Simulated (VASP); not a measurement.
# MgSe (an interface model) in VASP: single point with PBEsol+D3(BJ)

Aim: the single point of MgSe (an interface model) with PBEsol+D3(BJ).

All numbers are computed with VASP 6.6.1; they aren't measurements. Logs are shortened: lines on timing, memory, paths and dates and some standing lists are left out, and cuts for length are marked.

### 1 The cell of the first run

The cell holds layers of an interface, 16 atoms: a = 4.198 Å, b = 4.198 Å, c = 27.391 Å, α = 90.00°, β = 90.00°, γ = 120.00°.

### 2 Single point, PBEsol+D3(BJ)

Input file INCAR:

```
SYSTEM = MgSe
  PREC = Accurate
  ENCUT = 520
  EDIFF = 1E-6
  ISMEAR = 0
  SIGMA = 0.03
  LREAL = .FALSE.
  LASPH = .TRUE.
  NELM = 120
  ALGO = Normal
  ISIF = 2
  LWAVE = .FALSE.
  LCHARG = .FALSE.
  GGA = PS
  IVDW = 12
  NBANDS = 46
  GGA_COMPAT = .FALSE.
```

Input file KPOINTS:

```
regular mesh
0
G
  9 9 1
  0 0 0
```

Input file POSCAR:

```
MgSe
1.0
    4.1979968715      0.0000000288      0.0000000000
   -2.0989984607      3.6355719214      0.0000000000
    0.0000000000      0.0000000000     27.3905512159
Mg Se
8 8
Direct
    0.0000000000      0.0000000000     -0.0000064973
    0.3333333333      0.6666666667      0.1244712188
    0.6666666667      0.3333333333      0.2496524859
    0.0000000000      0.0000000000      0.3748002876
    0.3333333333      0.6666666667      0.4999308349
    0.6666666667      0.3333333333      0.6250595887
    0.0000000000      0.0000000000      0.7501992659
    0.3333333333      0.6666666667      0.8754456007
    0.0000000000      0.0000000000      0.0937336750
    0.3333333333      0.6666666667      0.2183896670
    0.6666666667      0.3333333333      0.3435571312
    0.0000000000      0.0000000000      0.4686965751
    0.3333333333      0.6666666667      0.5938246464
    0.6666666667      0.3333333333      0.7189571596
    0.0000000000      0.0000000000      0.8441071891
    0.3333333333      0.6666666667      0.9691808621
```

Potentials or basis: VASP PAW PBE potentials, release 64 (Mg, Se).

On the command line:

```sh
$ cat potpaw_PBE.64/Mg/POTCAR potpaw_PBE.64/Se/POTCAR > POTCAR
$ mpirun -np 1 vasp_std > vasp.out
```

OUTCAR:

```text
SYSTEM = MgSe
   PREC = Accurate
   ENCUT = 520
   EDIFF = 1E-6
   ISMEAR = 0
   LREAL = .FALSE.
   LASPH = .TRUE.
   NELM = 120
   ISIF = 2
   GGA = PS
   IVDW = 12
 IVDW          = 12

 ion  position               nearest neighbor table
   1  0.000  0.000  1.000-  16 2.57  16 2.57  16 2.57   9 2.57
   2  0.333  0.667  0.124-   9 2.57   9 2.57   9 2.57  10 2.57
   3  0.667  0.333  0.250-  10 2.57  10 2.57  10 2.57  11 2.57
   4  0.000  0.000  0.375-  11 2.57  11 2.57  11 2.57  12 2.57
   5  0.333  0.667  0.500-  12 2.57  12 2.57  12 2.57  13 2.57
   6  0.667  0.333  0.625-  13 2.57  13 2.57  13 2.57  14 2.57
[... 8 lines left out ...]
  15  0.000  0.000  0.844-   8 2.57   8 2.57   8 2.57   7 2.57
  16  0.333  0.667  0.969-   1 2.57   1 2.57   1 2.57   8 2.57

  LATTYP: Found a hexagonal cell.
 ALAT       =     4.1979968715
 C/A-ratio  =     6.5246716599

  Lattice vectors:

 A1 = (   4.1979968715,   0.0000000288,   0.0000000000)
 A2 = (  -2.0989984607,   3.6355719214,   0.0000000000)
 A3 = (   0.0000000000,   0.0000000000,  27.3905512159)

Analysis of symmetry for initial positions (statically):
=====================================================================
 Subroutine PRICEL returns:
 Original cell was already a primitive cell.

 Routine SETGRP: Setting up the symmetry group for a
 hexagonal supercell.

 Subroutine GETGRP returns: Found  6 space group operations
 (whereof  6 operations were pure point group operations)
 out of a pool of 24 trial point group operations.

The static configuration has the point symmetry C_3v.

Analysis of symmetry for dynamics (positions and initial velocities):
=====================================================================
 Subroutine PRICEL returns:
 Original cell was already a primitive cell.

 Routine SETGRP: Setting up the symmetry group for a
 hexagonal supercell.

 Subroutine GETGRP returns: Found  6 space group operations
 (whereof  6 operations were pure point group operations)
 out of a pool of 24 trial point group operations.

The dynamic configuration has the point symmetry C_3v.

 Subroutine INISYM returns: Found  6 space group operations
 (whereof  6 operations are pure point group operations),
 and found     1 'primitive' translations

----------------------------------------------------------------------------------------

                                     Primitive cell

  volume of cell :     418.0379

  direct lattice vectors                    reciprocal lattice vectors
     4.197996872  0.000000029  0.000000000     0.238208847  0.137529944  0.000000000
    -2.098998461  3.635571921  0.000000000    -0.000000002  0.275059885  0.000000000
     0.000000000  0.000000000 27.390551216     0.000000000  0.000000000  0.036508940

  length of vectors
     4.197996872  4.197996872 27.390551216     0.275059885  0.275059885  0.036508940

  position of ions in fractional coordinates (direct lattice)
     0.000000000  0.000000000  0.999993503
     0.333333333  0.666666667  0.124471219
     0.666666667  0.333333333  0.249652486
     0.000000000  0.000000000  0.374800288
     0.333333333  0.666666667  0.499930835
     0.666666667  0.333333333  0.625059589
[... 8 lines left out ...]
     0.000000000  0.000000000  0.844107189
     0.333333333  0.666666667  0.969180862

  ion indices of the primitive-cell ions
   primitive index   ion index
                 1           1
                 2           2
                 3           3
                 4           4
                 5           5
                 6           6
[... 8 lines left out ...]
                15          15
                16          16

----------------------------------------------------------------------------------------

 KPOINTS: regular mesh

Automatic generation of k-mesh.
 Grid dimensions read from file:
 generate k-points for:    9    9    1

 Generating k-lattice:

  Cartesian coordinates                     Fractional coordinates (reciprocal lattice)
     0.026467650  0.015281105  0.000000000     0.111111111 -0.000000000  0.000000000
    -0.000000000  0.030562209  0.000000000     0.000000000  0.111111111  0.000000000
     0.000000000  0.000000000  0.036508940     0.000000000  0.000000000  1.000000000

  Length of vectors
     0.030562209  0.030562209  0.036508940

  Shift w.r.t. Gamma in fractional coordinates (k-lattice)
     0.000000000  0.000000000  0.000000000

 Subroutine IBZKPT returns following result:
 ===========================================

 Found     12 irreducible k-points:

 Following reciprocal coordinates:
            Coordinates               Weight
  0.000000  0.000000  0.000000      1.000000
  0.111111 -0.000000  0.000000      6.000000
  0.222222 -0.000000  0.000000      6.000000
  0.333333 -0.000000  0.000000      6.000000
  0.444444 -0.000000  0.000000      6.000000
  0.111111  0.111111  0.000000      6.000000
  0.222222  0.111111  0.000000     12.000000
  0.333333  0.111111  0.000000     12.000000
  0.444444  0.111111  0.000000      6.000000
  0.222222  0.222222  0.000000      6.000000
  0.333333  0.222222  0.000000     12.000000
  0.333333  0.333333  0.000000      2.000000
   k-points           NKPTS =     12   k-points in BZ     NKDIM =     12   number of bands    NBANDS=     46
   number of dos      NEDOS =    301   number of ions     NIONS =     16
   total plane-waves  NPLWV = 215040
   dimension x,y,z NGX =    32 NGY =   32 NGZ =  210
   dimension x,y,z NGXF=    64 NGYF=   64 NGZF=  420
   ions per type =               8   8
   NGX,Y,Z   is equivalent  to a cutoff of  12.67, 12.67, 12.75 a.u.
   NGXF,Y,Z  is equivalent  to a cutoff of  25.34, 25.34, 25.49 a.u.
 SYSTEM =  MgSe
   PREC   = accura    normal or accurate (medium, high low for compatibility)
   ISTART =      0    job   : 0-new  1-cont  2-samecut
   ICHARG =      2    charge: 1-file 2-atom 10-const
   ISPIN  =      1    spin polarized calculation?
   LNONCOLLINEAR =      F non collinear calculations
   LSORBIT =      F    spin-orbit coupling
   LASPH  =      T    aspherical Exc in radial PAW
   ENCUT  =  520.0 eV  38.22 Ry    6.18 a.u.   7.81  7.81 50.93*2*pi/ulx,y,z
   NELM   =    120;   NELMIN=  2; NELMDL= -5     # of ELM steps
   EDIFF  = 0.1E-05   stopping-criterion for ELM
   LREAL  =      F    real-space projection
[... 7 lines left out ...]
   TEBEG  =    0.0;   TEEND  =   0.0 temperature during run
   PSTRESS=    0.0 pullay stress
   NELECT =      64.0000    total number of electrons
   NUPDOWN=      -1.0000    fix difference up-down
   EMIN   =  10.00;   EMAX   =-10.00  energy-range for DOS
   EFERMI =   0.00;   METHOD = LEGACY
   ISMEAR =     0;   SIGMA  =   0.03  broadening in eV -4-tet -1-fermi 0-gaus
   EFERMI_NEDOS =   21; number of points for ismear=-14 and -15
   IALGO  =     38    algorithm
   IMIX   =      4    mixing-type and parameters
     AMIX     =   0.40;   BMIX     =  1.00
     AMIX_MAG =   1.60;   BMIX_MAG =  1.00
  volume/ion in A,a.u.               =      26.13       176.32
  Fermi-wavevector in a.u.,A,eV,Ry     =   0.875783  1.654989 10.435601  0.766995
  Thomas-Fermi vector in A             =   1.995501
   LORBIT       =      0    0 simple, 1 ext, 2 COOP (PROOUT), +10 PAW based schemes
   GGA     = PS    functional components
   LHFCALC =     F    Hartree Fock is set to
   AEXX    =    0.0000 exact exchange contribution
   IVDW    =    12    specifies the selected vdW correction
   LEPSILON=     F    determine dielectric tensor
   LRPA    =     F    only Hartree local field effects (RPA)
 non-spin polarized calculation
 Gauss-broadening in eV      SIGMA  =   0.03
  energy-cutoff  :      520.00
  volume of cell :      418.04
 maximum number of plane-waves:     11287
 NGX is ok and might be reduce to    32
   NGX = 15   NGY = 15   NGZ =101

 number of electron      64.0000000 magnetization

 Free energy of the ion-electron system (eV)
  ---------------------------------------------------
  ext. energy  EPLUGINS =         0.00000000
  ---------------------------------------------------
  free energy    TOTEN  =       -64.06855523 eV

  energy without entropy =      -64.06855523  energy(sigma->0) =      -64.06855523

 E-fermi :   0.7976     XC(G=0):  -8.3755

 val. band max:        0.6306164591   @ k =   0.0000   0.0000   0.0000
 cond. band min:       3.1599028635   @ k =   0.0000   0.0000   0.0000
 fundamental gap:      2.5292864044
 Fermi energy:         0.7976153007

 k-point     1 :       0.0000    0.0000    0.0000
  band No.  band energies     occupation
      1     -11.0408      2.00000
      2     -10.9605      2.00000
      3     -10.9423      2.00000
      4     -10.7631      2.00000
      5     -10.7612      2.00000
      6     -10.5603      2.00000
[... 36 lines left out ...]
     43       7.4821      0.00000
     44       7.5480      0.00000

 k-point     2 :       0.1111   -0.0000    0.0000
  band No.  band energies     occupation
      1     -10.9885      2.00000
      2     -10.9106      2.00000
      3     -10.8922      2.00000
      4     -10.7211      2.00000
      5     -10.7188      2.00000
      6     -10.5278      2.00000
[... 36 lines left out ...]
     43       6.9887      0.00000
     44       7.0771      0.00000

 k-point     3 :       0.2222   -0.0000    0.0000
  band No.  band energies     occupation
      1     -10.8463      2.00000
      2     -10.7763      2.00000
      3     -10.7565      2.00000
      4     -10.6138      2.00000
      5     -10.6038      2.00000
      6     -10.4472      2.00000
[... 412 lines left out ...]
     43       6.6881      0.00000
     44       6.7833      0.00000

 k-point    12 :       0.3333    0.3333    0.0000
  band No.  band energies     occupation
      1     -10.3643      2.00000
      2     -10.3491      2.00000
      3     -10.3473      2.00000
      4     -10.3278      2.00000
      5     -10.3078      2.00000
      6     -10.2904      2.00000
[... 36 lines left out ...]
     43       6.9850      0.00000
     44       6.9934      0.00000
 [bands above 44 left out]

------------------------ aborting loop because EDIFF is reached ----------------------------------------

 Edisp (eV)   -4.12270

 E8    (eV) :    -2.6773

  FORCE on cell =-STRESS in cart. coord.  units (eV):
  Direction    XX          YY          ZZ          XY          YZ          ZX
  --------------------------------------------------------------------------------------
  -------------------------------------------------------------------------------------
  Total      -3.88174    -3.88174    -4.05553     0.00000     0.00000     0.00000
  in kB     -14.87720   -14.87720   -15.54328     0.00000     0.00000     0.00000
  external pressure =      -15.10 kB  Pullay stress =        0.00 kB

 VOLUME and BASIS-vectors are now :
 -----------------------------------------------------------------------------
  energy-cutoff  :      520.00
  volume of cell :      418.04
      direct lattice vectors                 reciprocal lattice vectors
     4.197996872  0.000000029  0.000000000     0.238208847  0.137529944  0.000000000
    -2.098998461  3.635571921  0.000000000    -0.000000002  0.275059885  0.000000000
     0.000000000  0.000000000 27.390551216     0.000000000  0.000000000  0.036508940

 POSITION                                       TOTAL-FORCE (eV/Angst)
 -----------------------------------------------------------------------------------
      0.00000      0.00000     27.39037        -0.000000      0.000000     -0.000262
     -0.00000      2.42371      3.40934        -0.000000      0.000000      0.001233
      2.09900      1.21186      6.83812        -0.000000      0.000000     -0.005293
      0.00000      0.00000     10.26599        -0.000000      0.000000     -0.005393
     -0.00000      2.42371     13.69338        -0.000000      0.000000     -0.004803
      2.09900      1.21186     17.12073        -0.000000      0.000000     -0.004353
[... 8 lines left out ...]
      0.00000      0.00000     23.12056        -0.000000      0.000000      0.005821
     -0.00000      2.42371     26.54640         0.000000     -0.000000     -0.001577
 -----------------------------------------------------------------------------------
    total drift:                               -0.000000     -0.000000      0.001236

  FREE ENERGIE OF THE ION-ELECTRON SYSTEM (eV)
  ---------------------------------------------------
  free  energy   TOTEN  =       -68.1912510945 eV

  energy  without entropy=      -68.1912510945  energy(sigma->0) =      -68.19125109
```

Wall time 7.1 min (1 thread of Intel Xeon 8481C, shared host); peak memory 0.59 GiB.

Results:

- Free energy: -68.1913 eV
- Pressure: -1.5 GPa
- Largest force: 0.007 eV/Å
- Band gap on the k mesh: 2.53 eV
- Dispersion energy per atom: -0.258 eV

Forces in eV/Å, atoms in the order of the input:
```
Mg   0.000  0.000  0.000
Mg   0.000  0.000  0.001
Mg   0.000  0.000 -0.005
Mg   0.000  0.000 -0.005
Mg   0.000  0.000 -0.005
Mg   0.000  0.000 -0.004
Mg   0.000  0.000 -0.004
Mg   0.000  0.000 -0.007
Se   0.000  0.000  0.001
Se   0.000  0.000  0.006
Se   0.000  0.000  0.004
Se   0.000  0.000  0.005
Se   0.000  0.000  0.005
Se   0.000  0.000  0.006
Se   0.000  0.000  0.006
Se   0.000  0.000 -0.002
```

Levels at points of the mesh, in eV from the valence-band top:
```tsv
k point	band 28	band 29	band 30	band 31	band 32	band 33	band 34	band 35	band 36	band 37
(0.00, 0.00, 0.00)	-0.07	-0.07	0.00	0.00	0.00	2.53	3.28	3.32	4.01	4.10
```

Caveat: the PAW data sets were made with another functional, which shifts forces and pressure a little.
